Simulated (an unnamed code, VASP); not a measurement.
**GaN in VASP and in the unnamed code**

Contents of POSCAR:

```
GaN
1.0
    5.2303800000      0.0000000000      0.0000000000
   -2.6151900000      4.5296400000      0.0000000000
    0.0000000000      0.0000000000      3.3901000000
Ga N
1 1
Direct
    0.0000000000      0.0000000000      0.5000000000
    0.0000000000      0.0000000000      0.0000000000
```

INCAR.step1

```
SYSTEM = GaN
PREC = Accurate
ENCUT = 600
EDIFF = 1E-5
ISMEAR = -1
SIGMA = 0.05
LREAL = .False.
LASPH = .True.
NELM = 60
ALGO = Normal
LWAVE = .True.
LCHARG = .False.
GGA = PE
NBANDS = 16
```

INCAR.step2

```
SYSTEM = GaN
PREC = Accurate
ENCUT = 600
EDIFF = 1E-7
ISMEAR = -1
SIGMA = 0.05
LREAL = .False.
LASPH = .True.
NELM = 60
ALGO = Normal
ISIF = 3
LWAVE = .False.
LCHARG = .False.
GGA = PE
LHFCALC = .True.
AEXX = 1.0
ALDAC = 0.0
AGGAC = 0.0
PRECFOCK = Normal
IBRION = 2
NSW = 60
EDIFFG = -0.01
ISTART = 1
```

File KPOINTS:

```
Automatic mesh
0
Gamma
  3 3 4
  0 0 0
```

Contents of input:

```
crystal:
  lattice:
    - [5.23038, 0.0, 0.0]
    - [-2.61519, 4.52964, 0.0]
    - [0.0, 0.0, 3.3901]
  atoms:
    - { symbol: Ga, position: [0.0, 0.0, 0.5] }
    - { symbol: "N", position: [0.0, 0.0, 0.0] }
hamiltonian:
  xc: hf
  pseudopotentials: { kind: paw }
kpoints:
  mp_grid: { grid: [3, 3, 4] }
scf:
  occupations: { method: fermi_dirac, width: 0.05 }
output:
  forces: true
  stress: true
  eigenvalues: true
relax:
  f_tol: 0.01
  max_steps: 40
  cell: { stress_tol: 0.05 }
```

Alike in both runs: task relaxation of cell and atoms; functional HF; k mesh 3 × 3 × 4; occupations fermi-dirac, width 0.05 eV; no spin polarisation.

|  | VASP | unnamed code |
| --- | --- | --- |
| version | VASP 6.6.1 | unnamed code |
| potentials or method | VASP PAW PBE potentials, release 64 (Ga_d, N) | unnamed-code PAW |
| plane-wave cutoff (eV) | 600 | 420 |
| valence electrons in the cell | 18 | 18 |

VASP gave:

- gap on the k mesh at the Fermi level, each at its own relaxed structure (eV): 8.67
- relaxed volume (Å³/atom): 39.97
- relaxed cell length with the largest relative difference (Å): 5.231

Task: Estimate the unnamed code's values.

Result: gap on the k mesh at the Fermi level, each at its own relaxed structure (eV): 8.78; relaxed volume (Å³/atom): 54.96; relaxed cell length with the largest relative difference (Å): 6.134.

VASP's potentials were made for PBE, not for HF. One of these differences is far larger than is usual between the two programs; its cause wasn't traced.

The k mesh is coarse, so the values compare programs but aren't converged. Noted on the unnamed code's run: the volume moved by over 15 %; odd divisions of the mesh miss points on the zone boundary, where band edges often lie, so the gap on the mesh can be too wide; the plane-wave basis is chosen anew once the cell has moved, so the energies of steps on either side of that aren't comparable.

Wall times: HF cell relaxation in the unnamed code, 1.8 min on one NVIDIA H100 GPU, with 2 threads of AMD EPYC 7R13 (Zen 3). Each time covers all that its run computed. The hosts were shared with other jobs. The unnamed code was a development build.
